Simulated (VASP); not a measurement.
Input of a VASP 6.6.1 run:

The input INCAR:

```
SYSTEM = LiAlF
PREC = Accurate
ENCUT = 650
EDIFF = 1E-7
ISMEAR = 1
SIGMA = 0.1
LREAL = .False.
LASPH = .True.
NELM = 120
ALGO = Normal
ISIF = 2
LWAVE = .False.
LCHARG = .False.
LDIPOL = .True.
IDIPOL = 3
DIPOL = 0.5 0.5 0.450
GGA = PE
IBRION = 2
NSW = 90
EDIFFG = -0.08
GGA_COMPAT = .False.
NELMIN = 4
NELMDL = -8
```

Contents of KPOINTS:

```
regular mesh
0
Gamma
  8 8 1
  0 0 0
```

File POSCAR:

```
LiAlF
1.0
    2.8758975626      0.0000000000      0.0000000000
    0.0000000000      2.8758975626      0.0000000000
    0.0000000000      0.0000000000     25.9119087061
Li F Al
4 4 4
Direct
    0.0000000000      0.0000000000      0.2315537643
    0.5000000000      0.5000000000      0.3100337660
    0.0000000000      0.0000000000      0.3885137677
    0.5000000000      0.5000000000      0.4669937695
    0.5000000000      0.5000000000      0.2315537643
    0.0000000000      0.0000000000      0.3100337660
    0.5000000000      0.5000000000      0.3885137677
    0.0000000000      0.0000000000      0.4669937695
    0.0000000000      0.0000000000      0.5345302840
    0.5000000000      0.5000000000      0.6125022679
    0.0000000000      0.0000000000      0.6904742518
    0.5000000000      0.5000000000      0.7684462357
```

Potentials or basis: VASP PAW PBE potentials, release 64 (Li_sv, F, Al).

The run is started by

```bash
$ cat potpaw_PBE.64/Li_sv/POTCAR potpaw_PBE.64/F/POTCAR potpaw_PBE.64/Al/POTCAR > POTCAR
$ mpirun -np 1 vasp_std > vasp.out
```

Task: Predict the energy gained by relaxing.

Result: 100.6 meV/atom.

Task: What does it give for the band gap on the k mesh?

Result: Zero (bands 26 and 27 overlap by 2.43 eV).

Step by step:
| step | energy change (eV) | largest force (eV/Å) | pressure (GPa) |
| --- | --- | --- | --- |
| 1 | 0.0000 | 4.0428 | 1.60 |
| 2 | -0.6635 | 0.6977 | 0.51 |
| 3 | -0.6645 | 0.7589 | 0.52 |
| 4 | -0.6657 | 0.7323 | 0.51 |
| 5 | -0.7392 | 0.5260 | 0.47 |
| 6 | -0.8030 | 0.6224 | 0.48 |
| 7 | -0.8525 | 0.5580 | 0.43 |
| 8 | -0.9392 | 0.3699 | 0.41 |
| 9 | -0.9500 | 0.5688 | 0.45 |
| 10 | -0.9993 | 0.3569 | 0.35 |
| 11 | -1.0257 | 0.4065 | 0.26 |
| 12 | -1.0622 | 0.2503 | 0.02 |
| 13 | -1.0680 | 0.3827 | -0.09 |
| 14 | -1.1023 | 0.2321 | -0.42 |
| 15 | -1.1138 | 0.3438 | -0.72 |
| 16 | -1.1470 | 0.2542 | -1.04 |
| 17 | -1.1637 | 0.2620 | -1.45 |
| 18 | -1.1916 | 0.1663 | -1.64 |
| 19 | -1.1966 | 0.1592 | -1.74 |
| 20 | -1.2038 | 0.1118 | -1.72 |
| 21 | -1.2039 | 0.1021 | -1.72 |
| 22 | -1.2071 | 0.0554 | -1.68 |

Caveat: the relaxation stopped at a loose force limit of 0.08 eV/Å, so its end isn't a converged minimum.

The PBE relaxation behind this (12 atoms in its input) took 2.4 h of wall time on one MPI rank of Intel Xeon 8259CL. The host was shared with other jobs, which can slow a run.
